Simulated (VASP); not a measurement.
# LiGa12O18 (a cell with a defect) in VASP: notebook

Runs on LiGa12O18 (a cell with a defect). Level: PBE. Tasks: single point.

Program: VASP 6.6.1. These are calculated values, not measurements. Logs are shortened: lines on timing, memory, paths and dates and some standing lists are left out, and cuts for length are marked.

## Step 1: The cell of the first run

The cell holds a defect, 31 atoms: a = 9.250 Å, b = 5.877 Å, c = 6.416 Å, α = 103.29°, β = 103.90°, γ = 90.00°.

## Step 2: Single point, PBE

Contents of INCAR:

```
  ALGO = Normal
  EDIFF = 1E-6
  ENCUT = 520
  GGA = PE
  ISIF = 2
  ISMEAR = -1
  LASPH = True
  LCHARG = False
  LREAL = Auto
  LWAVE = False
  NBANDS = 154
  NELECT = 266.0
  NELM = 100
  PREC = Accurate
  SIGMA = 0.01
```

Contents of KPOINTS:

```
Automatic mesh
0
Gamma
  2 2 2
  0.5 0.5 0.5
```

Contents of POSCAR:

```
LiGa12O18
1.0
    0.0000000000      9.2496621800      0.0000000000
   -1.3977182400      0.0000000000      5.7085775500
    6.2279771500     -1.5416103600      0.0067278600
Ga O Li
12 18 1
Direct
    0.1171128700      0.6793059300      0.6812331700
    0.2233816300      0.3037409300      0.3224344700
    0.3049477100      0.2006720600      0.8213601500
    0.0316538900      0.7890791400      0.1600043100
    0.4445580100      0.6845032900      0.6747445900
    0.5522890600      0.3059839400      0.3148302500
    0.6332511700      0.2003434000      0.8117917300
    0.3643075500      0.7865209200      0.1810731000
    0.7777097900      0.6786467300      0.6821604300
    0.8822650100      0.3458289600      0.3037329900
    0.9765663900      0.2191494800      0.8461982100
    0.6871094700      0.7880185500      0.1579830900
    0.1718258500      0.7353981300      0.0015136500
    0.1714688100      0.2566726800      1.0020590300
    0.2726651000      0.4284632600      0.6486908900
    0.0538799600      0.5705000000      0.3434410900
    0.0466844500      0.1046149200      0.3175581800
    0.2763430600      0.8886438800      0.6657248000
    0.4945551600      0.7347323400     -0.0028449800
    0.5002455400      0.2514649500      0.9918342200
    0.6096511000      0.4306452200      0.6462422100
    0.3915443600      0.5560337400      0.3459618700
    0.3903659600      0.0999725000      0.3296920300
    0.6121866400      0.8857586500      0.6707638300
    0.8335718200      0.7355005500      0.0026770400
    0.8270527200      0.2597293500      0.9891871900
    0.9429292500      0.4274358500      0.6498589100
    0.7256063300      0.5713396800      0.3445533600
    0.7260085200      0.1027931300      0.3209217500
    0.9495258900      0.8951082600      0.6939356500
    0.9098367900      1.0099433700      0.4573481100
```

Potentials or basis: VASP PAW PBE potentials, release 64 (Ga_d, O, Li_sv).

On the command line:

```bash
$ cat potpaw_PBE.64/Ga_d/POTCAR potpaw_PBE.64/O/POTCAR potpaw_PBE.64/Li_sv/POTCAR > POTCAR
$ mpirun -np 1 vasp_std > vasp.out
```

OUTCAR:

```text
EDIFF = 1E-6
   ENCUT = 520
   GGA = PE
   ISIF = 2
   ISMEAR = -1
   LASPH = True
   LREAL = Auto
   NELECT = 266.0
   NELM = 100
   PREC = Accurate

 ion  position               nearest neighbor table
   1  0.117  0.679  0.681-  13 1.94  18 1.95  30 2.01  16 2.05  15 2.07  27 2.13
   2  0.223  0.304  0.322-  14 1.95  23 1.95  15 1.99  17 2.00  22 2.10  16 2.22
   3  0.305  0.201  0.821-  20 1.86  18 1.86  14 1.87  15 1.91
   4  0.032  0.789  0.160-  13 1.82  25 1.85  17 1.88  16 1.91  31 2.55
   5  0.445  0.685  0.675-  24 1.96  19 1.96  18 1.96  22 2.01  15 2.14  21 2.14
   6  0.552  0.306  0.315-  23 1.96  20 1.96  29 2.00  21 2.02  22 2.10  28 2.18
   7  0.633  0.200  0.812-  24 1.85  20 1.86  26 1.86  21 1.89
   8  0.364  0.787  0.181-  13 1.86  23 1.86  19 1.86  22 1.88
   9  0.778  0.679  0.682-  25 1.94  24 1.95  30 2.01  28 2.05  21 2.07  27 2.14
  10  0.882  0.346  0.304-  26 1.90  28 1.99  16 1.99  29 2.07  17 2.08  27 2.09  31 2.39
  11  0.977  0.219  0.846-  26 1.82  14 1.83  30 1.92  27 1.92  31 2.44
  12  0.687  0.788  0.158-  19 1.82  25 1.85  29 1.89  28 1.92  31 2.57
  13  0.172  0.735  0.002-   4 1.82   8 1.86   1 1.94
  14  0.171  0.257  0.002-  11 1.83   3 1.87   2 1.95
  15  0.273  0.428  0.649-   3 1.91   2 1.99   1 2.07   5 2.14
  16  0.054  0.571  0.343-   4 1.91  10 1.99   1 2.05   2 2.22
  17  0.047  0.105  0.318-  31 1.87   4 1.88   2 2.00  10 2.08
  18  0.276  0.889  0.666-   3 1.86   1 1.95   5 1.96
  19  0.495  0.735  0.997-  12 1.82   8 1.86   5 1.96
  20  0.500  0.251  0.992-   3 1.86   7 1.86   6 1.96
  21  0.610  0.431  0.646-   7 1.89   6 2.02   9 2.07   5 2.14
  22  0.392  0.556  0.346-   8 1.88   5 2.01   6 2.10   2 2.10
  23  0.390  0.100  0.330-   8 1.86   2 1.95   6 1.96
  24  0.612  0.886  0.671-   7 1.85   9 1.95   5 1.96
  25  0.834  0.736  0.003-  12 1.85   4 1.85   9 1.94
  26  0.827  0.260  0.989-  11 1.82   7 1.86  10 1.90
  27  0.943  0.427  0.650-  11 1.92  10 2.09   1 2.13   9 2.14
  28  0.726  0.571  0.345-  12 1.92  10 1.99   9 2.05   6 2.18
  29  0.726  0.103  0.321-  31 1.86  12 1.89   6 2.00  10 2.07
  30  0.950  0.895  0.694-  31 1.76  11 1.92   1 2.01   9 2.01
  31  0.910  0.010  0.457-  30 1.76  29 1.86  17 1.87  10 2.39  11 2.44   4 2.55  12 2.57

  LATTYP: Found a triclinic cell.
 ALAT       =     5.8771994966
 B/A-ratio  =     1.6412011407
 C/A-ratio  =     2.7541529852
 COS(alpha) =     0.0064926560
 COS(beta)  =     0.5439765005
 COS(gamma) =     0.7621873503

  Lattice vectors:

 A1 = (   1.3977182400,   0.0000000000,  -5.7085775500)
 A2 = (   7.6256953900,  -1.5416103600,  -5.7018496900)
 A3 = (  -9.6605178200,  -6.1664414600, -11.4306108200)

Analysis of symmetry for initial positions (statically):
=====================================================================
 Subroutine PRICEL returns:
 Original cell was already a primitive cell.

 Routine SETGRP: Setting up the symmetry group for a
 triclinic supercell.

[... 166 lines left out ...]
   NELECT =     266.0000    total number of electrons
   NUPDOWN=      -1.0000    fix difference up-down
   EMIN   =  10.00;   EMAX   =-10.00  energy-range for DOS
   EFERMI =   0.00;   METHOD = LEGACY
   ISMEAR =    -1;   SIGMA  =   0.01  broadening in eV -4-tet -1-fermi 0-gaus
   EFERMI_NEDOS =   21; number of points for ismear=-14 and -15
   IALGO  =     38    algorithm
   IMIX   =      4    mixing-type and parameters
     AMIX     =   0.40;   BMIX     =  1.00
     AMIX_MAG =   1.60;   BMIX_MAG =  1.00
  volume/ion in A,a.u.               =      10.61        71.61
  Fermi-wavevector in a.u.,A,eV,Ry     =   1.525212  2.882232 31.650840  2.326271
  Thomas-Fermi vector in A             =   2.633413
   LORBIT       =      0    0 simple, 1 ext, 2 COOP (PROOUT), +10 PAW based schemes
   GGA     = PE    functional components
   LHFCALC =     F    Hartree Fock is set to
   AEXX    =    0.0000 exact exchange contribution
   IVDW    =     0    specifies the selected vdW correction
   LEPSILON=     F    determine dielectric tensor
   LRPA    =     F    only Hartree local field effects (RPA)
 non-spin polarized calculation
  energy-cutoff  :      520.00
  volume of cell :      328.94
 maximum number of plane-waves:      8867
 NGX is ok and might be reduce to    70

 number of electron     266.0000012 magnetization

 Free energy of the ion-electron system (eV)
  ---------------------------------------------------
  ext. energy  EPLUGINS =         0.00000000
  ---------------------------------------------------
  free energy    TOTEN  =      -187.48978254 eV

  energy without entropy =     -187.48978254  energy(sigma->0) =     -187.48978254

 E-fermi :   3.7918     XC(G=0): -11.4256

 val. band max:        3.5409981766   @ k =  -0.2500   0.2500   0.2500
 cond. band min:       6.9591720616   @ k =  -0.2500  -0.2500   0.2500
 fundamental gap:      3.4181738850
 Fermi energy:         3.7917576795

 k-point     1 :       0.2500    0.2500    0.2500
  band No.  band energies     occupation
      1     -39.6031      2.00000
      2     -14.7226      2.00000
      3     -14.5421      2.00000
      4     -14.4147      2.00000
      5     -14.1523      2.00000
      6     -14.0734      2.00000
[... 581 lines left out ...]
    144      10.6526      0.00000
    145      10.7204      0.00000
 [bands above 145 left out]

------------------------ aborting loop because EDIFF is reached ----------------------------------------

  FORCE on cell =-STRESS in cart. coord.  units (eV):
  Direction    XX          YY          ZZ          XY          YZ          ZX
  --------------------------------------------------------------------------------------
  -------------------------------------------------------------------------------------
  Total        0.7926346     -3.1469971     -7.9527247     -0.0894903     -0.2245420      2.4271036
  in kB        3.8607172    -15.3282042    -38.7356536     -0.4358839     -1.0936859     11.8217902
  external PRESSURE =     -16.7343802 kB  Pullay stress =       0.0000000 kB

 VOLUME and BASIS-vectors are now :
 -----------------------------------------------------------------------------
  energy-cutoff  :      520.00
  volume of cell :      328.94
      direct lattice vectors                 reciprocal lattice vectors
     0.000000000  9.249662180  0.000000000     0.026753887  0.108112056  0.006550563
    -1.397718240  0.000000000  5.708577550    -0.000189185  0.000000000  0.175128666
     6.227977150 -1.541610360  0.006727860     0.160523321  0.000000000  0.039303377

 POSITION                                       TOTAL-FORCE (eV/Angst)
 -----------------------------------------------------------------------------------
      3.29323      0.03306      3.88245         0.002055     -0.003149      0.004870
      1.58357      1.56914      1.73610         0.001561     -0.016213      0.000364
      4.83493      1.55445      1.15108        -0.004729     -0.004714     -0.024638
     -0.10641      0.04612      4.50560        -0.014270      0.019828      0.007364
      3.24555      3.07182      3.91208        -0.003594      0.010054     -0.001467
      1.53308      4.62314      1.74885        -0.002694     -0.003255      0.000976
[... 23 lines left out ...]
      3.07071      7.71302      5.11446         0.040474      0.024470      0.005174
      2.83446      7.71063      0.05984        -0.025349     -0.002454      0.006129
 -----------------------------------------------------------------------------------
    total drift:                               -0.015147      0.016134     -0.004609

  FREE ENERGIE OF THE ION-ELECTRON SYSTEM (eV)
  ---------------------------------------------------
  free  energy   TOTEN  =      -187.4897825354 eV

  energy  without entropy=     -187.4897825354  energy(sigma->0) =     -187.48978254
```

stdout:

```text
POSCAR found type information on POSCAR GaO Li
 POSCAR found :  3 types and      31 ions
 scaLAPACK will be used
 LDA part: xc-table for (Slater+PW92), standard interpolation
 POSCAR, INCAR and KPOINTS ok, starting setup
 FFT: planning ... GRIDC
 FFT: planning ... GRID_SOFT
 FFT: planning ... GRID
 WAVECAR not read
 entering main loop
 the old and the new charge density differ
 old charge density:   267.00000 new  266.00000
    0.303E+01
```

It took 14 min on 1 thread of Intel Xeon 8481C, shared host; peak memory 0.46 GiB.

Results:

```yaml
Free_energy: -187.4898 eV
Largest_force: 0.048 eV/Å
```

Forces in eV/Å, atoms in the order of the input:
```
Ga   0.002 -0.003  0.005
Ga   0.002 -0.016  0.000
Ga  -0.005 -0.005 -0.025
Ga  -0.014  0.020  0.007
Ga  -0.004  0.010 -0.001
Ga  -0.003 -0.003  0.001
Ga  -0.007 -0.010 -0.027
Ga   0.008  0.002  0.027
Ga  -0.002  0.008  0.007
Ga  -0.004  0.002 -0.008
Ga   0.021 -0.011 -0.008
Ga  -0.003  0.000  0.013
O   -0.009  0.005 -0.006
O    0.011  0.001  0.009
O   -0.005 -0.018 -0.010
O    0.007  0.011  0.006
O   -0.004  0.019 -0.013
O   -0.018 -0.001  0.037
O   -0.022  0.007 -0.010
O    0.023 -0.001  0.014
O   -0.003 -0.012 -0.007
O    0.001  0.010  0.005
O    0.018  0.005 -0.037
O   -0.019  0.005  0.032
O   -0.011 -0.004 -0.008
O    0.007 -0.003  0.007
O   -0.010 -0.003 -0.024
O    0.016 -0.003  0.019
O    0.012 -0.033 -0.016
O    0.040  0.024  0.005
Li  -0.025 -0.002  0.006
```

Caveat: the k points lie up to 0.55 Å⁻¹ apart; the cell carries a net charge on a neutralising background, which shifts energy and pressure; the cell is charged against a uniform background, so pressure and absolute levels hang on convention; the cutoff is under 1.25 times the usual one of these potentials, so pressure, stress and relaxed cells hold a basis-set (Pulay) error.

## Step 3: Single point, PBE

Contents of INCAR:

```
ALGO = Normal
EDIFF = 1E-6
ENCUT = 520
GGA = PE
ISIF = 2
ISMEAR = -1
LASPH = T
LCHARG = F
LREAL = Auto
LWAVE = F
NBANDS = 154
NELECT = 266.0
NELM = 80
PREC = Accurate
SIGMA = 0.01
```

Contents of KPOINTS:

```
Automatic mesh
0
Gamma
  1 1 1
  0.25 0.25 0.25
```

Contents of POSCAR:

```
LiGa12O18
1.0
    0.0000000000      9.2496621800      0.0000000000
   -1.3977182400      0.0000000000      5.7085775500
    6.2279771500     -1.5416103600      0.0067278600
Ga O Li
12 18 1
Direct
    0.1171128742      0.6793059343      0.6812331665
    0.2233816323      0.3037409332      0.3224344723
    0.3049477053      0.2006720598      0.8213601468
    0.0316538876      0.7890791373      0.1600043120
    0.4445580073      0.6845032881      0.6747445932
    0.5522890596      0.3059839431      0.3148302491
    0.6332511718      0.2003434043      0.8117917318
    0.3643075531      0.7865209241      0.1810730980
    0.7777097876      0.6786467332      0.6821604269
    0.8822650117      0.3458289623      0.3037329885
    0.9765663911      0.2191494814      0.8461982121
    0.6871094698      0.7880185525      0.1579830931
    0.1718258524      0.7353981255      0.0015136468
    0.1714688116      0.2566726800      1.0020590318
    0.2726650960      0.4284632582      0.6486908898
    0.0538799598      0.5705000032      0.3434410911
    0.0466844529      0.1046149153      0.3175581779
    0.2763430626      0.8886438821      0.6657247978
    0.4945551600      0.7347323357     -0.0028449814
    0.5002455413      0.2514649461      0.9918342177
    0.6096510974      0.4306452222      0.6462422055
    0.3915443627      0.5560337379      0.3459618685
    0.3903659636      0.0999724969      0.3296920281
    0.6121866444      0.8857586501      0.6707638308
    0.8335718151      0.7355005510      0.0026770432
    0.8270527188      0.2597293469      0.9891871896
    0.9429292485      0.4274358534      0.6498589139
    0.7256063272      0.5713396754      0.3445533585
    0.7260085154      0.1027931257      0.3209217532
    0.9495258909      0.8951082586      0.6939356490
    0.9098367896      1.0099433659      0.4573481117
```

Potentials or basis: VASP PAW PBE potentials, release 64 (Ga_d, O, Li_sv).

On the command line:

```bash
$ cat potpaw_PBE.64/Ga_d/POTCAR potpaw_PBE.64/O/POTCAR potpaw_PBE.64/Li_sv/POTCAR > POTCAR
$ mpirun -np 1 vasp_std > vasp.out
```

It took 2 min on 1 thread of Oxide Virtual Turin-like, shared host; peak memory 0.35 GiB.

The run converged. Its results:

- Free energy: -187.5410 eV
- Largest force: 0.036 eV/Å

Forces on the atoms (eV/Å):
```
Ga   0.011 -0.004  0.005
Ga  -0.007 -0.006  0.002
Ga  -0.006  0.002 -0.003
Ga  -0.010  0.009 -0.009
Ga   0.009  0.003 -0.001
Ga  -0.016  0.000 -0.001
Ga  -0.005 -0.003 -0.006
Ga   0.008  0.000  0.005
Ga   0.005  0.002  0.007
Ga   0.000  0.001 -0.011
Ga   0.014 -0.001  0.003
Ga  -0.006 -0.008 -0.007
O   -0.006 -0.001 -0.005
O    0.000  0.000  0.007
O    0.011  0.000  0.000
O   -0.003  0.015 -0.001
O    0.011  0.009  0.015
O   -0.020 -0.002  0.011
O   -0.008 -0.002 -0.006
O    0.012  0.002  0.009
O    0.011 -0.004  0.001
O   -0.013 -0.002 -0.003
O    0.017 -0.001 -0.012
O   -0.021  0.005  0.012
O   -0.003  0.000 -0.001
O   -0.001  0.000  0.002
O   -0.008  0.000 -0.008
O   -0.002 -0.011  0.005
O    0.015 -0.007  0.009
O    0.031 -0.001 -0.019
Li  -0.020  0.005 -0.001
```

Levels at points of the mesh, in eV from the Fermi level:
```
           k point  band 130  band 131  band 132  band 133  band 134  band 135  band 136  band 137
(0.25, 0.25, 0.25)     -0.77     -0.67     -0.56     -0.38      3.77      4.49      5.06      5.39
```

Caveat: the k points lie up to 1.10 Å⁻¹ apart, too coarse for converged energies, forces and pressures; the cell carries a net charge on a neutralising background, which shifts energy and pressure; the cell is charged against a uniform background, so pressure and absolute levels hang on convention; the cutoff is under 1.25 times the usual one of these potentials, so pressure, stress and relaxed cells hold a basis-set (Pulay) error.

## Step 4: Single point, PBE

Contents of INCAR:

```
PREC = Accurate ; ENCUT = 520
EDIFF = 1E-7 ; ISMEAR = -1
SIGMA = 0.01 ; LREAL = Auto
LASPH = True ; NELM = 60
ALGO = Normal ; ISIF = 2
LWAVE = False ; LCHARG = False
GGA = PE ; NELECT = 266.0
NBANDS = 154
```

KPOINTS is that of step 3.

Contents of POSCAR:

```
LiGa12O18
1.0
    0.0000000000      9.2496621800      0.0000000000
   -1.3977182400      0.0000000000      5.7085775500
    6.2279771500     -1.5416103600      0.0067278600
Ga O Li
12 18 1
Direct
    0.1180720379      0.6542095989      0.6970947360
    0.2227069360      0.3214564514      0.3189457654
    0.3132903024      0.2120631403      0.8430652092
    0.0238385594      0.7812869156      0.1548849262
    0.4480506513      0.6939926501      0.6860983338
    0.5558130355      0.3156093540      0.3262467571
    0.6360598929      0.2134071331      0.8197303240
    0.3671184745      0.7999437691      0.1891598896
    0.7770634755      0.6962977450      0.6783821776
    0.8832330078      0.3208903961      0.3195983538
    0.9687850369      0.2112122266      0.8408127523
    0.6954235721      0.7996525340      0.1795185464
    0.1732673599      0.7401646659      0.0117880545
    0.1668034287      0.2639642377      0.9983690732
    0.2747025224      0.4287114345      0.6564428737
    0.0574976439      0.5729760143      0.3511836793
    0.0507991348      0.1053464776      0.3069427392
    0.2743589895      0.8973605577      0.6799668909
    0.5000990488      0.7487074081      0.0090897742
    0.5058514004      0.2652883880      1.0037749991
    0.6089073188      0.4440668223      0.6550350211
    0.3906700221      0.5694364211      0.3545994952
    0.3882651946      0.1143950832      0.3306402048
    0.6100518009      0.9000121680      0.6712627733
    0.8290074054      0.7435956443     -0.0011432440
    0.8285986956      0.2646987926      0.9992871223
    0.9464158908      0.4296264233      0.6573456765
    0.7277044861      0.5717160730      0.3520739770
    0.7240647550      0.1116100604      0.3353166030
    0.9537228748      0.8956458279      0.6833447223
    1.0906007155      0.9896227906      0.5432168409
```

On the command line:

```bash
$ cat potpaw_PBE.64/Ga_d/POTCAR potpaw_PBE.64/O/POTCAR potpaw_PBE.64/Li_sv/POTCAR > POTCAR
$ mpirun -np 1 vasp_std > vasp.out
```

Wall time 2.6 min (1 thread of Oxide Virtual Turin-like, shared host); peak memory 0.35 GiB.

Results (log left out):

- Free energy: -187.5410 eV
- Largest force: 0.033 eV/Å

Forces in eV/Å, atoms in the order of the input:
```
Ga   0.011 -0.005  0.024
Ga  -0.016 -0.002  0.000
Ga   0.004  0.002  0.003
Ga  -0.030  0.000 -0.013
Ga   0.011  0.005  0.008
Ga  -0.014 -0.002  0.008
Ga   0.000  0.008  0.003
Ga   0.008 -0.003 -0.005
Ga   0.015  0.007  0.006
Ga  -0.019  0.003  0.000
Ga   0.014 -0.013 -0.003
Ga   0.003  0.005 -0.004
O   -0.003  0.012 -0.004
O    0.000  0.009  0.014
O    0.003  0.016 -0.001
O    0.008 -0.003  0.003
O   -0.012  0.001  0.003
O   -0.009  0.015 -0.018
O   -0.010 -0.002 -0.009
O    0.010  0.003  0.008
O    0.006 -0.004  0.004
O   -0.008  0.005 -0.001
O    0.012 -0.005 -0.014
O   -0.021 -0.003  0.007
O    0.003 -0.013 -0.008
O    0.009 -0.007  0.007
O    0.005 -0.011  0.010
O   -0.007 -0.001  0.000
O    0.018  0.002 -0.016
O   -0.013 -0.011 -0.023
Li   0.022 -0.008  0.009
```

Levels at points of the mesh, in eV from the Fermi level:
```tsv
k point	band 131	band 132	band 133	band 134	band 135	band 136
(0.25, 0.25, 0.25)	-0.59	-0.48	-0.31	3.85	4.56	5.14
```

Caveat: the k points lie up to 1.10 Å⁻¹ apart, too coarse for converged energies, forces and pressures; the cell carries a net charge on a neutralising background, which shifts energy and pressure; the cell is charged against a uniform background, so pressure and absolute levels hang on convention; the cutoff is under 1.25 times the usual one of these potentials, so pressure, stress and relaxed cells hold a basis-set (Pulay) error.
